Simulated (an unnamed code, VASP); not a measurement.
# AlCuC4N4: VASP beside the unnamed code

```
Al Cu C N
1.0
     5.70424    0.00000    0.00000
     0.00000    5.70424    0.00000
     0.00000    0.00000    5.70424
Al Cu C N
1 1 4 4
Direct
  0.50000 0.50000 0.50000
  0.00000 0.00000 0.00000
  0.19451 0.19451 0.19451
  0.19451 0.80549 0.80549
  0.80549 0.19451 0.80549
  0.80549 0.80549 0.19451
  0.31338 0.31338 0.31338
  0.31338 0.68662 0.68662
  0.68662 0.31338 0.68662
  0.68662 0.68662 0.31338
```

Alike in both runs: functional PBE; k mesh 4 × 4 × 4; occupations gaussian, width 0.02 eV; no spin polarisation.

The unnamed code relaxed the structure, and its values are those at the end. VASP's run is a single point on that final structure, the one shown.

```csv
,VASP,unnamed code
version,VASP 6.6.1,unnamed code
potentials or method,"VASP PAW PBE potentials, release 64 (Al, Cu_sv_GW, C, N)","scalar-relativistic, plane waves, PAW"
plane-wave cutoff (eV),820,420
valence electrons in the cell,58,58
```

```csv
,VASP,unnamed code,unnamed code less VASP
gap on the k mesh at the Fermi level (eV),3.96,3.97,+0.003
least direct gap on the mesh (eV),4.07,4.07,+0.005
pressure (GPa),0.1,0.0,-0.18
rms of the force components (eV/Å),0.190,0.004,-0.1868
```

One of these differences is far larger than is usual between the two programs; its cause wasn't traced.

Noted on VASP's run: the standard files for N, O and F lose accuracy on very short bonds.

Cost of the runs:

|  | VASP | unnamed code |
| --- | --- | --- |
| wall time | not given | 10 s |
| run on | 1 core | 1 thread |
| processor | AMD EPYC 7R13 (Zen 3) | Intel Xeon 6975P-C (Granite Rapids) |
| launch command | `mpirun -np 1 vasp_std > vasp.out` | `dft run input.yaml --threads 1 --pin off --max-ram 2560MiB --backend cpu --events-out ev --progress --plain --runs-dir out` |

Each time is that of a single run on a host shared with other jobs, which can slow it. The unnamed code's time covers its whole relaxation, of 3 steps. The unnamed code was a development build. These times show the scale of the cost.
